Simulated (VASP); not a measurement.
Write the native input for VASP 6.6.1 that does the following.

* Task: single point
* Functional: r2SCAN
* Potentials or basis: VASP PAW PBE potentials, release 64 (Zn, S)
* Cutoff: 550 eV
* k mesh: 8 × 8 × 8
* Occupations: gaussian, width 0.02 eV
* Spin: no spin polarisation
* Dipole correction: no
* Further INCAR settings: ALGO = Normal; EDIFF = 1e-06; NBANDS = 16

Crystal: ZnS.

```
Zn S
1.0
     0.00000    2.63953    2.63953
     2.63953    0.00000    2.63953
     2.63953    2.63953    0.00000
Zn S
1 1
Direct
  0.25000 0.25000 0.25000
  0.00000 0.00000 0.00000
```

One way to write it, as run:

POSCAR

```
ZnS
1.0
    0.0000000000      2.6395255952      2.6395255952
    2.6395255952      0.0000000000      2.6395255952
    2.6395255952      2.6395255952      0.0000000000
Zn S
1 1
Direct
    0.2500000000      0.2500000000      0.2500000000
    0.0000000000      0.0000000000      0.0000000000
```

INCAR.step1

```
SYSTEM = ZnS
ALGO = Normal
EDIFF = 1E-5
ENCUT = 550
GGA = PE
GGA_COMPAT = .False.
ISMEAR = 0
LASPH = .True.
LCHARG = .False.
LREAL = .False.
LWAVE = .True.
NBANDS = 16
NELM = 120
PREC = Accurate
SIGMA = 0.02
```

INCAR.step2

```
SYSTEM = ZnS
ALGO = Normal
EDIFF = 1E-6
ENCUT = 550
GGA_COMPAT = .False.
ISIF = 2
ISMEAR = 0
ISTART = 1
LASPH = .True.
LCHARG = .False.
LMIXTAU = .True.
LREAL = .False.
LWAVE = .False.
METAGGA = R2SCAN
NBANDS = 16
NELM = 120
PREC = Accurate
SIGMA = 0.02
```

KPOINTS

```
k-points
0
Gamma
  8 8 8
  0 0 0
```

Potentials or basis: VASP PAW PBE potentials, release 64 (Zn, S).

The run is started by

```console
$ cat potpaw_PBE.64/Zn/POTCAR potpaw_PBE.64/S/POTCAR > POTCAR
$ cp INCAR.step1 INCAR
$ mpirun -np 1 vasp_std > vasp.out
$ cp INCAR.step2 INCAR
$ mpirun -np 1 vasp_std > vasp.out
```

It gave:

| Item | Value |
| --- | --- |
| Pressure | 5.6 GPa |
| Band gap on the k mesh | 3.01 eV |

Caveat: the cell stands under pressure; the PAW data sets were made with another functional, which shifts forces and pressure a little.

It took 80 s on 1 thread of Intel Xeon 8481C (shared host), peak memory 0.18 GiB.
